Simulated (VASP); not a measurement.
# Mn (Fd-3m) in VASP: a series of runs, part 2 of 2

VASP 6.6.1. The steps go on from the part before.

## Step 5: Single point, PBE

This run uses another cell than the first one, of 15.48 Å³/atom.

Input file INCAR:

```
SYSTEM = Mn
ALGO = Normal
EDIFF = 1E-7
ENCUT = 520
GGA = PE
ISIF = 2
ISMEAR = -1
LASPH = .True.
LCHARG = .False.
LREAL = .False.
LWAVE = .False.
NBANDS = 20
NELM = 100
PREC = Accurate
SIGMA = 0.06122561905347299
```

Input file KPOINTS:

```
k-points
0
Gamma
  19 19 19
  0 0 0
```

Input file POSCAR:

```
Mn
1.0
    0.0000000000      2.4924092582      2.4924092582
    2.4924092582      0.0000000000      2.4924092582
    2.4924092582      2.4924092582      0.0000000000
Mn
2
Direct
    0.0000000000      0.0000000000      0.0000000000
    0.2500000000      0.2500000000      0.2500000000
```

Potentials or basis: VASP PAW PBE potentials, release 64 (Mn_pv).

The run is started by

```console
$ cat potpaw_PBE.64/Mn_pv/POTCAR > POTCAR
$ mpirun -np 1 vasp_std > vasp.out
```

OUTCAR:

```text
SYSTEM = Mn
   EDIFF = 1E-7
   ENCUT = 520
   GGA = PE
   ISIF = 2
   ISMEAR = -1
   LASPH = .True.
   LREAL = .False.
   NELM = 100
   PREC = Accurate

 ion  position               nearest neighbor table
   1  0.000  0.000  0.000-   2 2.16   2 2.16   2 2.16   2 2.16
   2  0.250  0.250  0.250-   1 2.16   1 2.16   1 2.16   1 2.16

  LATTYP: Found a face centered cubic cell.
 ALAT       =     4.9848185164

  Lattice vectors:

 A1 = (   0.0000000000,   2.4924092582,   2.4924092582)
 A2 = (   2.4924092582,   0.0000000000,   2.4924092582)
 A3 = (   2.4924092582,   2.4924092582,   0.0000000000)

Analysis of symmetry for initial positions (statically):
=====================================================================
 Subroutine PRICEL returns:
 Original cell was already a primitive cell.

 Routine SETGRP: Setting up the symmetry group for a
 face centered cubic supercell.

 Subroutine GETGRP returns: Found 48 space group operations
 (whereof 24 operations were pure point group operations)
 out of a pool of 48 trial point group operations.

The static configuration has the point symmetry T_d .
 The point group associated with its full space group is O_h .

Analysis of symmetry for dynamics (positions and initial velocities):
=====================================================================
 Subroutine PRICEL returns:
 Original cell was already a primitive cell.

 Routine SETGRP: Setting up the symmetry group for a
 face centered cubic supercell.

 Subroutine GETGRP returns: Found 48 space group operations
 (whereof 24 operations were pure point group operations)
 out of a pool of 48 trial point group operations.

The dynamic configuration has the point symmetry T_d .
 The point group associated with its full space group is O_h .

 Subroutine INISYM returns: Found 48 space group operations
 (whereof 24 operations are pure point group operations),
 and found     1 'primitive' translations

----------------------------------------------------------------------------------------

[... 104 lines left out ...]
   NUPDOWN=      -1.0000    fix difference up-down
   EMIN   =  10.00;   EMAX   =-10.00  energy-range for DOS
   EFERMI =   0.00;   METHOD = LEGACY
   ISMEAR =    -1;   SIGMA  =   0.06  broadening in eV -4-tet -1-fermi 0-gaus
   EFERMI_NEDOS =   21; number of points for ismear=-14 and -15
   IALGO  =     38    algorithm
   IMIX   =      4    mixing-type and parameters
     AMIX     =   0.40;   BMIX     =  1.00
     AMIX_MAG =   1.60;   BMIX_MAG =  1.00
  volume/ion in A,a.u.               =      15.48       104.49
  Fermi-wavevector in a.u.,A,eV,Ry     =   1.544436  2.918561 32.453741  2.385283
  Thomas-Fermi vector in A             =   2.649957
   LORBIT       =      0    0 simple, 1 ext, 2 COOP (PROOUT), +10 PAW based schemes
   GGA     = PE    functional components
   LHFCALC =     F    Hartree Fock is set to
   AEXX    =    0.0000 exact exchange contribution
   IVDW    =     0    specifies the selected vdW correction
   LEPSILON=     F    determine dielectric tensor
   LRPA    =     F    only Hartree local field effects (RPA)
 non-spin polarized calculation
  energy-cutoff  :      520.00
  volume of cell :       30.97
 maximum number of plane-waves:       869
   NGX = 13   NGY = 13   NGZ = 13

 number of electron      25.9999982 magnetization

 Free energy of the ion-electron system (eV)
  ---------------------------------------------------
  ext. energy  EPLUGINS =         0.00000000
  ---------------------------------------------------
  free energy    TOTEN  =       -15.18672767 eV

  energy without entropy =      -15.16593674  energy(sigma->0) =      -15.17633220

 E-fermi :   5.8383     XC(G=0): -11.5891

 val. band max:        5.8366986581   @ k =  -0.1579   0.0526   0.0000
 cond. band min:       5.8458827272   @ k =  -0.2632   0.2632   0.0000
 fundamental gap:      0.0091840690
 Fermi energy:         5.8382627595

 k-point     1 :       0.0000    0.0000    0.0000
  band No.  band energies     occupation
      1     -42.0308      2.00000
      2     -42.0308      2.00000
      3     -42.0308      2.00000
      4     -41.3533      2.00000
      5     -41.3533      2.00000
      6     -41.3533      2.00000
[... 541 lines left out ...]
     19      16.6009      0.00000
     20      18.2889      0.00000

 [... further k-points ...]
[... 5 lines left out ...]
  --------------------------------------------------------------------------------------
  -------------------------------------------------------------------------------------
  Total       -0.4532526     -0.4532526     -0.4532526      0.0000000     -0.0000000     -0.0000000
  in kB      -23.4510789    -23.4510789    -23.4510789      0.0000000     -0.0000000     -0.0000000
  external PRESSURE =     -23.4510789 kB  Pullay stress =       0.0000000 kB

 VOLUME and BASIS-vectors are now :
 -----------------------------------------------------------------------------
  energy-cutoff  :      520.00
  volume of cell :       30.97
      direct lattice vectors                 reciprocal lattice vectors
     0.000000000  2.492409258  2.492409258    -0.200609109  0.200609109  0.200609109
     2.492409258  0.000000000  2.492409258     0.200609109 -0.200609109  0.200609109
     2.492409258  2.492409258  0.000000000     0.200609109  0.200609109 -0.200609109

 POSITION                                       TOTAL-FORCE (eV/Angst)
 -----------------------------------------------------------------------------------
      0.00000      0.00000      0.00000        -0.000000     -0.000000     -0.000000
      1.24620      1.24620      1.24620         0.000000      0.000000      0.000000
 -----------------------------------------------------------------------------------
    total drift:                                0.000000      0.000000      0.000000

  FREE ENERGIE OF THE ION-ELECTRON SYSTEM (eV)
  ---------------------------------------------------
  free  energy   TOTEN  =       -15.1867276662 eV

  energy  without entropy=      -15.1659367350  energy(sigma->0) =      -15.17633220
```

OSZICAR:

```text
N       E                     dE             d eps       ncg     rms          rms(c)
DAV:   1     0.267832826742E+03    0.26783E+03   -0.15927E+04  8832   0.167E+03
DAV:   2    -0.615894413385E+01   -0.27399E+03   -0.26572E+03  8900   0.450E+02
DAV:   3    -0.165722602804E+02   -0.10413E+02   -0.10288E+02  9344   0.107E+02
DAV:   4    -0.167104458362E+02   -0.13819E+00   -0.13817E+00  9188   0.119E+01
DAV:   5    -0.167139106861E+02   -0.34648E-02   -0.34648E-02  9316   0.192E+00    0.122E+01
DAV:   6    -0.153374607333E+02    0.13764E+01   -0.10667E+01  9248   0.369E+01    0.291E+00
DAV:   7    -0.151954901551E+02    0.14197E+00   -0.81385E-01  9112   0.105E+01    0.155E+00
DAV:   8    -0.151867193937E+02    0.87708E-02   -0.17496E-02  9308   0.176E+00    0.153E-01
DAV:   9    -0.151867397282E+02   -0.20334E-04   -0.19519E-03  9156   0.511E-01    0.417E-02
DAV:  10    -0.151867236734E+02    0.16055E-04   -0.34527E-05  9092   0.671E-02    0.105E-02
DAV:  11    -0.151867266783E+02   -0.30049E-05   -0.22680E-06  9444   0.178E-02    0.173E-03
DAV:  12    -0.151867274436E+02   -0.76529E-06   -0.11598E-07  5704   0.433E-03    0.354E-04
DAV:  13    -0.151867276528E+02   -0.20924E-06   -0.14891E-08  4660   0.143E-03    0.730E-05
DAV:  14    -0.151867276662E+02   -0.13417E-07   -0.39056E-09  4520   0.793E-04
   1 F= -.15186728E+02 E0= -.15176332E+02  d E =-.207909E-01
```

It took 51 s on 1 thread of Intel Xeon 6975P-C (Granite Rapids), shared host; peak memory 0.23 GiB.

What came out:

```
Free energy            : -15.1867 eV
Pressure               : -2.3 GPa
Band gap on the k mesh : zero (bands 13 and 14 overlap by 0.62 eV)
```

Caveat: the run has no spin polarisation. Spin polarisation is off, so any magnetic state and its effect on volume and gap are missing.

## Step 6: Summary

```tsv
cell	gap on the mesh (eV)	pressure (GPa)
a = 3.478 Å, angles 60.0°, 2 atoms	none	3.6
a = 3.502 Å, angles 60.0°, 2 atoms	none	0.5
a = 3.525 Å, angles 60.0°, 2 atoms	none	-2.3
```

Alike in all rows: task single point; level PBE; potentials or basis VASP PAW PBE potentials, release 64 (Mn_pv); no spin polarisation; k mesh 19 × 19 × 19; cutoff (eV) 520; smearing fermi-dirac 0.0612256 eV.

Caveats: the run has no spin polarisation; the cell stands under pressure (at least some runs).

Absolute energies hang on the potentials; compare differences alone.
